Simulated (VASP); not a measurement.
# BePt (P6_3mc) in VASP: notebook

Runs on BePt. Level: r2SCAN. Tasks: single point.

Everything below comes from runs of VASP 6.6.1. Logs are shortened: lines on timing, memory, paths and dates and some standing lists are left out, and cuts for length are marked.

### 1 The cell of the first run

The structure is hexagonal, space group P6_3mc (No. 186). Conventional cell: a = 3.071 Å, b = 3.071 Å, c = 4.988 Å, α = 90.00°, β = 90.00°, γ = 120.00°. Be (site symmetry 3m) has 4 Pt at 1.88 Å within 2.5 Å. Pt (site symmetry 3m) has 4 Be at 1.88 Å within 2.5 Å.

### 2 Single point, r2SCAN

Input file POSCAR:

```
BePt
1.0
    3.0713910000      0.0000000000      0.0000000000
   -1.5356960000      2.6599040000      0.0000000000
    0.0000000000      0.0000000000      4.9876890000
Be Pt
2 2
Direct
    0.3333300000      0.6666700000      0.0000000000
    0.6666600000      0.3333300000      0.5000000000
    0.3333300000      0.6666700000      0.3775000000
    0.6666600000      0.3333300000      0.8775000000
```

Input file INCAR.step1:

```
PREC = Accurate
ENCUT = 660
ISMEAR = -1
SIGMA = 0.1
LREAL = False
LASPH = True
NELM = 120
NBANDS = 20
GGA = PE
ALGO = Normal
EDIFF = 1E-5
LWAVE = True
LCHARG = False
GGA_COMPAT = False
```

Input file INCAR.step2:

```
PREC = Accurate
ENCUT = 660
EDIFF = 1E-6
ISMEAR = -1
SIGMA = 0.1
LREAL = False
LASPH = True
NELM = 120
ALGO = Normal
ISIF = 2
LWAVE = False
LCHARG = False
METAGGA = R2SCAN
LMIXTAU = True
NBANDS = 20
ISTART = 1
GGA_COMPAT = False
```

Input file KPOINTS:

```
regular mesh
0
Gamma
  7 7 4
```

Potentials or basis: VASP PAW PBE potentials, release 64 (Be, Pt).

Launch:

```sh
> cat potpaw_PBE.64/Be/POTCAR potpaw_PBE.64/Pt/POTCAR > POTCAR
> cp INCAR.step1 INCAR
> mpirun -np 1 vasp_std > vasp.out
> cp INCAR.step2 INCAR
> mpirun -np 1 vasp_std > vasp.out
```

OUTCAR:

```text
PREC = Accurate
   ENCUT = 660
   EDIFF = 1E-6
   ISMEAR = -1
   LREAL = False
   LASPH = True
   NELM = 120
   ISIF = 2
   METAGGA = R2SCAN
   ISTART = 1

 ion  position               nearest neighbor table
   1  0.333  0.667  0.000-   4 1.88   4 1.88   4 1.88   3 1.88
   2  0.667  0.333  0.500-   3 1.88   3 1.88   3 1.88   4 1.88
   3  0.333  0.667  0.377-   2 1.88   2 1.88   2 1.88   1 1.88   4 3.06   4 3.06   4 3.06   4 3.06
                             4 3.06   4 3.06
   4  0.667  0.333  0.877-   1 1.88   1 1.88   1 1.88   2 1.88   3 3.06   3 3.06   3 3.06   3 3.06
                             3 3.06   3 3.06

  LATTYP: Found a hexagonal cell.
 ALAT       =     3.0713910000
 C/A-ratio  =     1.6239186089

  Lattice vectors:

 A1 = (   3.0713910000,   0.0000000000,   0.0000000000)
 A2 = (  -1.5356960000,   2.6599040000,   0.0000000000)
 A3 = (   0.0000000000,   0.0000000000,   4.9876890000)

Analysis of symmetry for initial positions (statically):
=====================================================================
 Subroutine PRICEL returns:
 Original cell was already a primitive cell.

 Routine SETGRP: Setting up the symmetry group for a
 hexagonal supercell.

 Subroutine GETGRP returns: Found  4 space group operations
 (whereof  1 operations were pure point group operations)
 out of a pool of 24 trial point group operations.

The static configuration has the point symmetry C_1 .
 The point group associated with its full space group is C_2v.

Analysis of symmetry for dynamics (positions and initial velocities):
=====================================================================
 Subroutine PRICEL returns:
 Original cell was already a primitive cell.

 Routine SETGRP: Setting up the symmetry group for a
 hexagonal supercell.

 Subroutine GETGRP returns: Found  4 space group operations
 (whereof  1 operations were pure point group operations)
 out of a pool of 24 trial point group operations.

The dynamic configuration has the point symmetry C_1 .
 The point group associated with its full space group is C_2v.

 Subroutine INISYM returns: Found  4 space group operations
 (whereof  1 operations are pure point group operations),
 and found     1 'primitive' translations

----------------------------------------------------------------------------------------

                                     Primitive cell

  volume of cell :      40.7475

  direct lattice vectors                    reciprocal lattice vectors
     3.071391000  0.000000000  0.000000000     0.325585378  0.187976770  0.000000000
    -1.535696000  2.659904000  0.000000000     0.000000000  0.375953418  0.000000000
     0.000000000  0.000000000  4.987689000     0.000000000  0.000000000  0.200493655

  length of vectors
     3.071391000  3.071392436  4.987689000     0.375953594  0.375953418  0.200493655

  position of ions in fractional coordinates (direct lattice)
     0.333330000  0.666670000  0.000000000
     0.666660000  0.333330000  0.500000000
     0.333330000  0.666670000  0.377500000
     0.666660000  0.333330000  0.877500000

  ion indices of the primitive-cell ions
   primitive index   ion index
                 1           1
                 2           2
                 3           3
                 4           4

----------------------------------------------------------------------------------------

 KPOINTS: regular mesh

Automatic generation of k-mesh.
 Grid dimensions read from file:
 generate k-points for:    7    7    4

 Generating k-lattice:

  Cartesian coordinates                     Fractional coordinates (reciprocal lattice)
     0.046512197  0.026853824  0.000000000     0.142857143  0.000000000  0.000000000
     0.000000000  0.053707631  0.000000000     0.000000000  0.142857143  0.000000000
     0.000000000  0.000000000  0.050123414     0.000000000  0.000000000  0.250000000

  Length of vectors
     0.053707656  0.053707631  0.050123414

  Shift w.r.t. Gamma in fractional coordinates (k-lattice)
     0.000000000  0.000000000  0.000000000

 Subroutine IBZKPT returns following result:
 ===========================================

 Found     48 irreducible k-points:

 Following reciprocal coordinates:
            Coordinates               Weight
  0.000000  0.000000  0.000000      1.000000
  0.142857  0.000000  0.000000      4.000000
  0.000000  0.142857  0.000000      2.000000
  0.285714  0.000000  0.000000      4.000000
  0.000000  0.285714  0.000000      2.000000
  0.428571 -0.000000  0.000000      4.000000
[... 16 lines left out ...]
  0.000000  0.428571  0.250000      4.000000
  0.142857  0.142857  0.250000      8.000000
 [... further k-points ...]
   k-points           NKPTS =     48   k-points in BZ     NKDIM =     48   number of bands    NBANDS=     20
   number of dos      NEDOS =    301   number of ions     NIONS =      4
   total plane-waves  NPLWV =  32928
   dimension x,y,z NGX =    28 NGY =   28 NGZ =   42
   dimension x,y,z NGXF=    56 NGYF=   56 NGZF=   84
   ions per type =               2   2
   NGX,Y,Z   is equivalent  to a cutoff of  15.16, 15.16, 14.00 a.u.
   NGXF,Y,Z  is equivalent  to a cutoff of  30.31, 30.31, 28.00 a.u.
 SYSTEM =  unknown system
   PREC   = accura    normal or accurate (medium, high low for compatibility)
   ISTART =      1    job   : 0-new  1-cont  2-samecut
   ICHARG =      0    charge: 1-file 2-atom 10-const
   ISPIN  =      1    spin polarized calculation?
   LNONCOLLINEAR =      F non collinear calculations
   LSORBIT =      F    spin-orbit coupling
   LASPH  =      T    aspherical Exc in radial PAW
   ENCUT  =  660.0 eV  48.51 Ry    6.96 a.u.   6.43  6.43 10.45*2*pi/ulx,y,z
   NELM   =    120;   NELMIN=  2; NELMDL=  0     # of ELM steps
   EDIFF  = 0.1E-05   stopping-criterion for ELM
   LREAL  =      F    real-space projection
   EDIFFG = 0.1E-04   stopping-criterion for IOM
   NSW    =      0    number of steps for IOM
   IBRION =     -1    ionic relax: 0-MD 1-quasi-New 2-CG
   NFREE  =      0    steps in history (QN), initial steepest desc. (CG)
   ISIF   =      2    stress and relaxation
   ISYM   =      2    0-nonsym 1-usesym 2-fastsym
   POTIM  = 0.5000    time-step for ionic-motion
   TEBEG  =    0.0;   TEEND  =   0.0 temperature during run
   PSTRESS=    0.0 pullay stress
   NELECT =      24.0000    total number of electrons
   NUPDOWN=      -1.0000    fix difference up-down
   EMIN   =  10.00;   EMAX   =-10.00  energy-range for DOS
   EFERMI =   0.00;   METHOD = LEGACY
   ISMEAR =    -1;   SIGMA  =   0.10  broadening in eV -4-tet -1-fermi 0-gaus
   EFERMI_NEDOS =   21; number of points for ismear=-14 and -15
   IALGO  =     38    algorithm
   IMIX   =      4    mixing-type and parameters
     AMIX     =   0.40;   BMIX     =  1.00
     AMIX_MAG =   1.60;   BMIX_MAG =  1.00
  volume/ion in A,a.u.               =      10.19        68.74
  Fermi-wavevector in a.u.,A,eV,Ry     =   1.372287  2.593247 25.622123  1.883173
  Thomas-Fermi vector in A             =   2.497908
   LORBIT       =      0    0 simple, 1 ext, 2 COOP (PROOUT), +10 PAW based schemes
   METAGGA = R2SCAN    functional components
   LHFCALC =     F    Hartree Fock is set to
   AEXX    =    0.0000 exact exchange contribution
   IVDW    =     0    specifies the selected vdW correction
   LEPSILON=     F    determine dielectric tensor
   LRPA    =     F    only Hartree local field effects (RPA)
 non-spin polarized calculation
  energy-cutoff  :      660.00
  volume of cell :       40.75
 maximum number of plane-waves:      1587
 NGX is ok and might be reduce to    28

 number of electron      24.0000000 magnetization

 Free energy of the ion-electron system (eV)
  ---------------------------------------------------
  ext. energy  EPLUGINS =         0.00000000
  ---------------------------------------------------
  free energy    TOTEN  =      -105.95004988 eV

  energy without entropy =     -105.93306261  energy(sigma->0) =     -105.94155625

 E-fermi :  11.0727     XC(G=0): -13.7955

 val. band max:       10.9140183810   @ k =   0.4286   0.2857   0.5000
 cond. band min:      11.1776245333   @ k =   0.4286   0.2857   0.0000
 fundamental gap:      0.2636061522
 Fermi energy:        11.0727025208

 k-point     1 :       0.0000    0.0000    0.0000
  band No.  band energies     occupation
      1      -0.2436      2.00000
      2       2.6560      2.00000
      3       4.6626      2.00000
      4       4.7000      2.00000
      5       4.7001      2.00000
      6       5.2267      2.00000
[... 12 lines left out ...]
     19      26.2107      0.00000
     20      26.5095      0.00000

 k-point     2 :       0.1429    0.0000    0.0000
  band No.  band energies     occupation
      1       0.2577      2.00000
      2       3.1301      2.00000
      3       4.5013      2.00000
      4       4.9737      2.00000
      5       4.9828      2.00000
      6       5.2001      2.00000
[... 12 lines left out ...]
     19      25.4565      0.00000
     20      26.1464      0.00000

 k-point     3 :       0.0000    0.1429    0.0000
  band No.  band energies     occupation
      1       0.2577      2.00000
      2       3.1302      2.00000
      3       4.5013      2.00000
      4       4.9737      2.00000
      5       4.9829      2.00000
      6       5.2001      2.00000
[... 12 lines left out ...]
     19      25.4564      0.00000
     20      26.1464      0.00000

 k-point     4 :       0.2857    0.0000    0.0000
  band No.  band energies     occupation
      1       1.5499      2.00000
      2       3.6637      2.00000
      3       4.3716      2.00000
      4       4.8460      2.00000
      5       5.2298      2.00000
      6       5.4665      2.00000
[... 429 lines left out ...]
 k-point    23 :       0.0000    0.4286    0.2500
  band No.  band energies     occupation
      1       2.5314      2.00000
      2       3.3248      2.00000
      3       4.2975      2.00000
      4       4.5072      2.00000
      5       5.4088      2.00000
      6       5.9688      2.00000
[... 12 lines left out ...]
     19      23.4492      0.00000
     20      26.2407      0.00000

 k-point    24 :       0.1429    0.1429    0.2500
  band No.  band energies     occupation
      1       1.5099      2.00000
      2       3.6091      2.00000
      3       4.2514      2.00000
      4       4.5192      2.00000
      5       4.9852      2.00000
      6       5.3276      2.00000
[... 12 lines left out ...]
     19      24.8251      0.00000
     20      25.4919      0.00000

 [... further k-points ...]

------------------------ aborting loop because EDIFF is reached ----------------------------------------

  FORCE on cell =-STRESS in cart. coord.  units (eV):
  Direction    XX          YY          ZZ          XY          YZ          ZX
  --------------------------------------------------------------------------------------
  -------------------------------------------------------------------------------------
  Total       29.7297685     29.7319574     29.1848305     -0.0000056      0.0000000      0.0000000
  in kB     1168.9654473   1169.0515129   1147.5386509     -0.0002198      0.0000000      0.0000000
  external PRESSURE =    1161.8518704 kB  Pullay stress =       0.0000000 kB

 VOLUME and BASIS-vectors are now :
 -----------------------------------------------------------------------------
  energy-cutoff  :      660.00
  volume of cell :       40.75
      direct lattice vectors                 reciprocal lattice vectors
     3.071391000  0.000000000  0.000000000     0.325585378  0.187976770  0.000000000
    -1.535696000  2.659904000  0.000000000     0.000000000  0.375953418  0.000000000
     0.000000000  0.000000000  4.987689000     0.000000000  0.000000000  0.200493655

 POSITION                                       TOTAL-FORCE (eV/Angst)
 -----------------------------------------------------------------------------------
     -0.00002      1.77328      0.00000         0.000000     -0.000450      0.165582
      1.53568      0.88663      2.49384        -0.000000      0.000450      0.165582
     -0.00002      1.77328      1.88285         0.000000     -0.000476     -0.165582
      1.53568      0.88663      4.37670        -0.000000      0.000476     -0.165582
 -----------------------------------------------------------------------------------
    total drift:                               -0.000000     -0.000000      0.000637

  FREE ENERGIE OF THE ION-ELECTRON SYSTEM (eV)
  ---------------------------------------------------
  free  energy   TOTEN  =      -105.9500498822 eV

  energy  without entropy=     -105.9330626092  energy(sigma->0) =     -105.94155625
```

Run time: 3.5 min. Hardware: 1 thread of Intel Xeon 8481C, shared host; peak memory 0.21 GiB.

What came out:

| Quantity | Value |
| --- | --- |
| Free energy | -105.9500 eV |
| Pressure | 116.2 GPa |
| Largest force | 0.166 eV/Å |

Forces on the atoms (eV/Å):
```
Be   0.000  0.000  0.166
Be   0.000  0.000  0.166
Pt   0.000  0.000 -0.166
Pt   0.000  0.000 -0.166
```

Stress tensor (GPa, compression positive):
```
116.90   0.00   0.00
  0.00 116.91   0.00
  0.00   0.00 114.75
```

Caveat: the cell stands under pressure; the PAW data sets were made with another functional, which shifts forces and pressure a little; spin-orbit coupling is left out, which moves the levels of the heavy elements.

### 3 Single point, r2SCAN

POSCAR is that of step 2.

Input file INCAR.step1:

```
SYSTEM = BePt
PREC = Accurate
ENCUT = 660
ISMEAR = 1
SIGMA = 0.15
LREAL = .FALSE.
LASPH = .TRUE.
NELM = 120
NBANDS = 20
GGA = PE
ALGO = Normal
EDIFF = 1E-5
LWAVE = .TRUE.
LCHARG = .FALSE.
GGA_COMPAT = .FALSE.
```

Input file INCAR.step2:

```
SYSTEM = BePt
PREC = Accurate
ENCUT = 660
EDIFF = 1E-6
ISMEAR = 1
SIGMA = 0.15
LREAL = .FALSE.
LASPH = .TRUE.
NELM = 120
ALGO = Normal
ISIF = 2
LWAVE = .FALSE.
LCHARG = .FALSE.
METAGGA = R2SCAN
LMIXTAU = .TRUE.
NBANDS = 20
ISTART = 1
GGA_COMPAT = .FALSE.
```

Input file KPOINTS:

```
regular mesh
0
G
  7 7 4
  0 0 0
```

Potentials or basis: VASP PAW PBE potentials, release 64 (Be, Pt).

Launch:

```sh
> cat potpaw_PBE.64/Be/POTCAR potpaw_PBE.64/Pt/POTCAR > POTCAR
> cp INCAR.step1 INCAR
> mpirun -np 1 vasp_std > vasp.out
> cp INCAR.step2 INCAR
> mpirun -np 1 vasp_std > vasp.out
```

Wall time 3.6 min (1 thread of Intel Xeon 8481C, shared host); peak memory 0.21 GiB.

It converged, with:

| Property | Result |
| --- | --- |
| Free energy | -105.9431 eV |
| Pressure | 116.3 GPa |
| Largest force | 0.170 eV/Å |

Forces in eV/Å, atoms in the order of the input:
```
Be   0.000  0.000  0.170
Be   0.000  0.000  0.170
Pt   0.000  0.000 -0.170
Pt   0.000  0.000 -0.170
```

Stress tensor (GPa, compression positive):
```
116.63   0.00   0.00
  0.00 116.64   0.00
  0.00   0.00 115.63
```

Levels at points of the mesh, in eV from the Fermi level:
```csv
k point,band 9,band 10,band 11,band 12,band 13,band 14,band 15,band 16
"(0.00, 0.00, 0.00)",-4.24,-3.84,-2.48,-2.48,0.45,10.05,10.05,10.10
"(0.00, 0.00, 0.50)",-3.12,-3.12,-3.12,-3.12,7.55,7.55,11.29,11.29
```

Caveat: the cell stands under pressure; the PAW data sets were made with another functional, which shifts forces and pressure a little; spin-orbit coupling is left out, which moves the levels of the heavy elements.

### 4 Single point, r2SCAN

POSCAR is that of step 3.

Input file INCAR.step1:

```
SYSTEM = BePt
  PREC = Accurate
  ENCUT = 660
  ISMEAR = -4
  SIGMA = 0.1
  LREAL = .FALSE.
  LASPH = .TRUE.
  NELM = 120
  NBANDS = 20
  GGA = PE
  ALGO = Normal
  EDIFF = 1E-5
  LWAVE = .TRUE.
  LCHARG = .FALSE.
  GGA_COMPAT = .FALSE.
```

Input file INCAR.step2:

```
SYSTEM = BePt
  PREC = Accurate
  ENCUT = 660
  EDIFF = 1E-6
  ISMEAR = -4
  SIGMA = 0.1
  LREAL = .FALSE.
  LASPH = .TRUE.
  NELM = 120
  ALGO = Normal
  ISIF = 2
  LWAVE = .FALSE.
  LCHARG = .FALSE.
  METAGGA = R2SCAN
  LMIXTAU = .TRUE.
  NBANDS = 20
  ISTART = 1
  GGA_COMPAT = .FALSE.
```

Input file KPOINTS:

```
Automatic mesh
0
G
  7 7 4
  0 0 0
```

Launch:

```sh
> cat potpaw_PBE.64/Be/POTCAR potpaw_PBE.64/Pt/POTCAR > POTCAR
> cp INCAR.step1 INCAR
> mpirun -np 1 vasp_std > vasp.out
> cp INCAR.step2 INCAR
> mpirun -np 1 vasp_std > vasp.out
```

Wall time 3.4 min (1 thread of Intel Xeon 8481C, shared host); peak memory 0.22 GiB.

It converged, with:

* Free energy: -105.9440 eV
* Pressure: 116.3 GPa
* Largest force: 0.169 eV/Å

Forces on the atoms (eV/Å):
```
Be   0.000  0.000  0.169
Be   0.000  0.000  0.169
Pt   0.000  0.000 -0.169
Pt   0.000  0.000 -0.169
```

Stress tensor (GPa, compression positive):
```
116.66   0.00   0.00
  0.00 116.66   0.00
  0.00   0.00 115.58
```

Levels at points of the mesh, in eV from the Fermi level:
| k point | band 10 | band 11 | band 12 | band 13 | band 14 | band 15 |
| --- | --- | --- | --- | --- | --- | --- |
| (0.00, 0.00, 0.00) | -3.71 | -2.35 | -2.35 | 0.58 | 10.18 | 10.18 |
| (0.00, 0.00, 0.50) | -2.99 | -2.99 | -2.99 | 7.68 | 7.68 | 11.42 |

Caveat: the cell stands under pressure; the PAW data sets were made with another functional, which shifts forces and pressure a little; spin-orbit coupling is left out, which moves the levels of the heavy elements; tetrahedron occupations give inexact forces and stress in metals.

### 5 The runs side by side

```csv
smearing,pressure (GPa),largest force (eV/Å)
fermi-dirac 0.1 eV,116.2,0.17
methfessel-paxton 0.15 eV,116.3,0.17
tetrahedron,116.3,0.17
```

Alike in all rows: task single point; level r2SCAN; potentials or basis VASP PAW PBE potentials, release 64 (Be, Pt); no spin polarisation; cell as given; k mesh 7 × 7 × 4; cutoff (eV) 660.

Caveats: the cell stands under pressure; the PAW data sets were made with another functional, which shifts forces and pressure a little; spin-orbit coupling is left out, which moves the levels of the heavy elements; tetrahedron occupations give inexact forces and stress in metals (at least some runs).

Total energies depend on the potentials used, so only differences within one code and one set of settings carry meaning.
